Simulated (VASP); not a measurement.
Mg3SeO, 5 atoms in the cell. Symmetry: Pm-3m, No. 221, cubic system. The conventional cell has a = 5.022 Å, b = 5.022 Å, c = 5.022 Å, α = 90.00°, β = 90.00°, γ = 90.00°. Mg (site symmetry 4/mmm) has 2 Se at 2.51 Å within 3.3 Å. Se (site symmetry m-3m) has 6 Mg at 2.51 Å within 3.3 Å. O (site symmetry m-3m) has 12 Mg at 3.55 Å and 8 Se at 4.35 Å within 4.7 Å. The cell was generated, and may not be a known phase.

```yaml
Program: VASP 6.6.1
Task: single point
Functional: PBE
Potentials_or_basis: VASP PAW PBE potentials, release 64 (Mg, Se, O)
Cutoff: 600 eV
k_mesh: 4 × 4 × 4
Occupations: gaussian, width 0.1 eV
Spin: collinear spin, ferromagnetic start
Starting_moments: "[0.0, 0.0, 0.0, 0.0, 1.0] μB"
Dipole_correction: no
Further_INCAR_settings: ALGO = Normal; EDIFF = 1e-06; NBANDS = 21
```

Potentials or basis: VASP PAW PBE potentials, release 64 (Mg, Se, O).

Launch:

```console
$ cat potpaw_PBE.64/Mg/POTCAR potpaw_PBE.64/Se/POTCAR potpaw_PBE.64/O/POTCAR > POTCAR
$ mpirun -np 1 vasp_std > vasp.out
```

Hardware: 1 thread of Intel Xeon 8481C (shared host).

Question: How long does it take, and how much memory?

Answer: Wall time 3 min on 1 thread of Intel Xeon 8481C, on a shared host, peak memory 0.31 GiB. Counts: scf iterations 17, k points 10.
